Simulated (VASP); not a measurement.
# La2O3 (P-3m1) in VASP: single point with PBE

Aim: the single point of La2O3 with PBE.

Program: VASP 6.6.1. These are calculated values, not measurements. Logs are shortened: lines on timing, memory, paths and dates and some standing lists are left out, and cuts for length are marked.

## 1. The cell of the first run

It takes space group P-3m1 (No. 164, trigonal). Conventional cell: a = 3.813 Å, b = 3.813 Å, c = 6.496 Å, α = 90.00°, β = 90.00°, γ = 120.00°. La (site symmetry 3m) has 7 O at 2.31 to 2.72 Å within 3.1 Å. Within 3.2 Å of O (site symmetry 3m) lie 4 La at 2.31 to 2.60 Å and 6 O at 2.90 to 3.18 Å. Within 3.6 Å of O (site symmetry -3m) lie 6 La at 2.72 Å and 6 O at 3.18 Å.

## 2. Single point, PBE

The input, INCAR:

```
SYSTEM = La2O3
  ALGO = Normal
  EDIFF = 1E-6
  ENCUT = 600
  GGA = PE
  GGA_COMPAT = .FALSE.
  ISIF = 2
  ISMEAR = -1
  LASPH = .TRUE.
  LCHARG = .FALSE.
  LMAXMIX = 6
  LREAL = .FALSE.
  LWAVE = .FALSE.
  NBANDS = 28
  NELM = 200
  PREC = Accurate
  SIGMA = 0.02
```

The input, KPOINTS:

```
k-points
0
G
  6 6 4
  0 0 0
```

The input, POSCAR:

```
La2O3
1.0
    3.8128546600      0.0000000000      0.0000000000
   -1.9064273300      3.3020284100      0.0000000000
    0.0000000000      0.0000000000      6.4958592837
La O
2 3
Direct
    0.6666666667      0.3333333333      0.7537640000
    0.3333333333      0.6666666667      0.2462360000
    0.6666666667      0.3333333333      0.3541090000
    0.3333333333      0.6666666667      0.6458910000
    0.0000000000      0.0000000000      0.0000000000
```

Potentials or basis: VASP PAW PBE potentials, release 64 (La, O).

Command:

```console
$ cat potpaw_PBE.64/La/POTCAR potpaw_PBE.64/O/POTCAR > POTCAR
$ mpirun -np 1 vasp_std > vasp.out
```

OUTCAR:

```text
SYSTEM = La2O3
   EDIFF = 1E-6
   ENCUT = 600
   GGA = PE
   ISIF = 2
   ISMEAR = -1
   LASPH = .TRUE.
   LREAL = .FALSE.
   NELM = 200
   PREC = Accurate

 ion  position               nearest neighbor table
   1  0.667  0.333  0.754-   4 2.31   4 2.31   4 2.31   3 2.60   5 2.72   5 2.72   5 2.72
   2  0.333  0.667  0.246-   3 2.31   3 2.31   3 2.31   4 2.60   5 2.72   5 2.72   5 2.72
   3  0.667  0.333  0.354-   2 2.31   2 2.31   2 2.31   1 2.60
   4  0.333  0.667  0.646-   1 2.31   1 2.31   1 2.31   2 2.60
   5  0.000  0.000  0.000-   2 2.72   1 2.72   2 2.72   1 2.72   1 2.72   2 2.72

  LATTYP: Found a hexagonal cell.
 ALAT       =     3.8128546600
 C/A-ratio  =     1.7036734581

  Lattice vectors:

 A1 = (   3.8128546600,   0.0000000000,   0.0000000000)
 A2 = (  -1.9064273300,   3.3020284100,   0.0000000000)
 A3 = (   0.0000000000,   0.0000000000,   6.4958592837)

Analysis of symmetry for initial positions (statically):
=====================================================================
 Subroutine PRICEL returns:
 Original cell was already a primitive cell.

 Routine SETGRP: Setting up the symmetry group for a
 hexagonal supercell.

 Subroutine GETGRP returns: Found 12 space group operations
 (whereof 12 operations were pure point group operations)
 out of a pool of 24 trial point group operations.

The static configuration has the point symmetry D_3d.

Analysis of symmetry for dynamics (positions and initial velocities):
=====================================================================
 Subroutine PRICEL returns:
 Original cell was already a primitive cell.

 Routine SETGRP: Setting up the symmetry group for a
 hexagonal supercell.

 Subroutine GETGRP returns: Found 12 space group operations
 (whereof 12 operations were pure point group operations)
 out of a pool of 24 trial point group operations.

The dynamic configuration has the point symmetry D_3d.

 Subroutine INISYM returns: Found 12 space group operations
 (whereof 12 operations are pure point group operations),
 and found     1 'primitive' translations

----------------------------------------------------------------------------------------

                                     Primitive cell

  volume of cell :      81.7839

  direct lattice vectors                    reciprocal lattice vectors
     3.812854660  0.000000000  0.000000000     0.262270684  0.151422077  0.000000000
[... 91 lines left out ...]
   EDIFF  = 0.1E-05   stopping-criterion for ELM
   LREAL  =      F    real-space projection
   EDIFFG = 0.1E-04   stopping-criterion for IOM
   NSW    =      0    number of steps for IOM
   IBRION =     -1    ionic relax: 0-MD 1-quasi-New 2-CG
   NFREE  =      0    steps in history (QN), initial steepest desc. (CG)
   ISIF   =      2    stress and relaxation
   ISYM   =      2    0-nonsym 1-usesym 2-fastsym
   POTIM  = 0.5000    time-step for ionic-motion
   TEBEG  =    0.0;   TEEND  =   0.0 temperature during run
   PSTRESS=    0.0 pullay stress
   NELECT =      40.0000    total number of electrons
   NUPDOWN=      -1.0000    fix difference up-down
   EMIN   =  10.00;   EMAX   =-10.00  energy-range for DOS
   EFERMI =   0.00;   METHOD = LEGACY
   ISMEAR =    -1;   SIGMA  =   0.02  broadening in eV -4-tet -1-fermi 0-gaus
   EFERMI_NEDOS =   21; number of points for ismear=-14 and -15
   IALGO  =     38    algorithm
   IMIX   =      4    mixing-type and parameters
     AMIX     =   0.40;   BMIX     =  1.00
     AMIX_MAG =   1.60;   BMIX_MAG =  1.00
  volume/ion in A,a.u.               =      16.36       110.38
  Fermi-wavevector in a.u.,A,eV,Ry     =   1.289849  2.437462 22.636162  1.663711
  Thomas-Fermi vector in A             =   2.421717
   LORBIT       =      0    0 simple, 1 ext, 2 COOP (PROOUT), +10 PAW based schemes
   GGA     = PE    functional components
   LHFCALC =     F    Hartree Fock is set to
   AEXX    =    0.0000 exact exchange contribution
   IVDW    =     0    specifies the selected vdW correction
   LEPSILON=     F    determine dielectric tensor
   LRPA    =     F    only Hartree local field effects (RPA)
 non-spin polarized calculation
  energy-cutoff  :      600.00
  volume of cell :       81.78
 maximum number of plane-waves:      2750
   NGX = 15   NGY = 15   NGZ = 25

 number of electron      40.0000007 magnetization

 Free energy of the ion-electron system (eV)
  ---------------------------------------------------
  ext. energy  EPLUGINS =         0.00000000
  ---------------------------------------------------
  free energy    TOTEN  =       -41.69486551 eV

  energy without entropy =      -41.69486551  energy(sigma->0) =      -41.69486551

 E-fermi :   6.5146     XC(G=0): -10.4566

 val. band max:        6.0179708665   @ k =   0.3333   0.3333   0.0000
 cond. band min:       9.8335283738   @ k =   0.5000  -0.0000   0.0000
 fundamental gap:      3.8155575073
 Fermi energy:         6.5145857628

 k-point     1 :       0.0000    0.0000    0.0000
  band No.  band energies     occupation
      1     -23.7948      2.00000
      2     -23.6183      2.00000
      3     -10.9393      2.00000
      4      -9.7731      2.00000
      5      -9.3388      2.00000
      6      -7.1665      2.00000
[... 733 lines left out ...]
     27      11.4356      0.00000
     28      11.5333      0.00000

------------------------ aborting loop because EDIFF is reached ----------------------------------------

  FORCE on cell =-STRESS in cart. coord.  units (eV):
  Direction    XX          YY          ZZ          XY          YZ          ZX
  --------------------------------------------------------------------------------------
  -------------------------------------------------------------------------------------
  Total        3.6619118      3.6619105     -0.8666058      0.0000000      0.0000000      0.0000000
  in kB       71.7382541     71.7382286    -16.9771400      0.0000000      0.0000000      0.0000000
  external PRESSURE =      42.1664476 kB  Pullay stress =       0.0000000 kB

 VOLUME and BASIS-vectors are now :
 -----------------------------------------------------------------------------
  energy-cutoff  :      600.00
  volume of cell :       81.78
      direct lattice vectors                 reciprocal lattice vectors
     3.812854660  0.000000000  0.000000000     0.262270684  0.151422077  0.000000000
    -1.906427330  3.302028410  0.000000000     0.000000000  0.302844154  0.000000000
     0.000000000  0.000000000  6.495859284     0.000000000  0.000000000  0.153944221

 POSITION                                       TOTAL-FORCE (eV/Angst)
 -----------------------------------------------------------------------------------
      1.90643      1.10068      4.89634        -0.000000      0.000000      0.059777
     -0.00000      2.20135      1.59951        -0.000000     -0.000000     -0.059777
      1.90643      1.10068      2.30024        -0.000000     -0.000000      0.198484
     -0.00000      2.20135      4.19562         0.000000     -0.000000     -0.198484
      0.00000      0.00000      0.00000        -0.000000     -0.000000      0.000000
 -----------------------------------------------------------------------------------
    total drift:                               -0.000000      0.000000      0.000000

  FREE ENERGIE OF THE ION-ELECTRON SYSTEM (eV)
  ---------------------------------------------------
  free  energy   TOTEN  =       -41.6948655058 eV

  energy  without entropy=      -41.6948655058  energy(sigma->0) =      -41.69486551
```

OSZICAR:

```text
N       E                     dE             d eps       ncg     rms          rms(c)
DAV:   1     0.500987608941E+03    0.50099E+03   -0.16820E+04  1400   0.246E+03
DAV:   2     0.902674805082E+02   -0.41072E+03   -0.38730E+03  1808   0.366E+02
DAV:   3    -0.322165699255E+02   -0.12248E+03   -0.11785E+03  2196   0.215E+02
DAV:   4    -0.464677045946E+02   -0.14251E+02   -0.14213E+02  2268   0.762E+01
DAV:   5    -0.473923615610E+02   -0.92466E+00   -0.92382E+00  2312   0.203E+01    0.153E+01
DAV:   6    -0.417434724411E+02    0.56489E+01   -0.50358E+01  2216   0.388E+01    0.780E+00
DAV:   7    -0.416924899215E+02    0.50983E-01   -0.52110E+00  2592   0.203E+01    0.368E+00
DAV:   8    -0.416946862663E+02   -0.21963E-02   -0.58249E-01  2392   0.612E+00    0.129E+00
DAV:   9    -0.416910120766E+02    0.36742E-02   -0.98051E-02  2400   0.233E+00    0.345E-01
DAV:  10    -0.416936632610E+02   -0.26512E-02   -0.27927E-02  2368   0.109E+00    0.173E-01
DAV:  11    -0.416947774642E+02   -0.11142E-02   -0.83604E-03  2464   0.652E-01    0.123E-01
DAV:  12    -0.416948115155E+02   -0.34051E-04   -0.19740E-03  2192   0.278E-01    0.577E-02
DAV:  13    -0.416948610249E+02   -0.49509E-04   -0.10306E-03  2352   0.196E-01    0.231E-02
DAV:  14    -0.416948645143E+02   -0.34894E-05   -0.11218E-04  2296   0.889E-02    0.522E-03
DAV:  15    -0.416948654366E+02   -0.92234E-06   -0.11430E-05  2048   0.280E-02    0.251E-03
DAV:  16    -0.416948655058E+02   -0.69208E-07   -0.25800E-06  1608   0.132E-02
   1 F= -.41694866E+02 E0= -.41694866E+02  d E =-.242121E-12
```

Run time: 3.7 min. Hardware: 1 thread of Intel Xeon 8481C, shared host; peak memory 0.25 GiB.

What came out:

| Item | Value |
| --- | --- |
| Free energy | -41.6949 eV |
| Pressure | 4.2 GPa |
| Largest force | 0.198 eV/Å |
| Band gap on the k mesh | 3.82 eV (least direct gap 3.96 eV) |

Forces on the atoms (eV/Å):
```
La   0.000  0.000  0.060
La   0.000  0.000 -0.060
O    0.000  0.000  0.198
O    0.000  0.000 -0.198
O    0.000  0.000  0.000
```

Caveat: the stress differs along the axes, from -2 to 7 GPa; spin-orbit coupling is left out, which moves the levels of the heavy elements. A k mesh can miss the band edges.
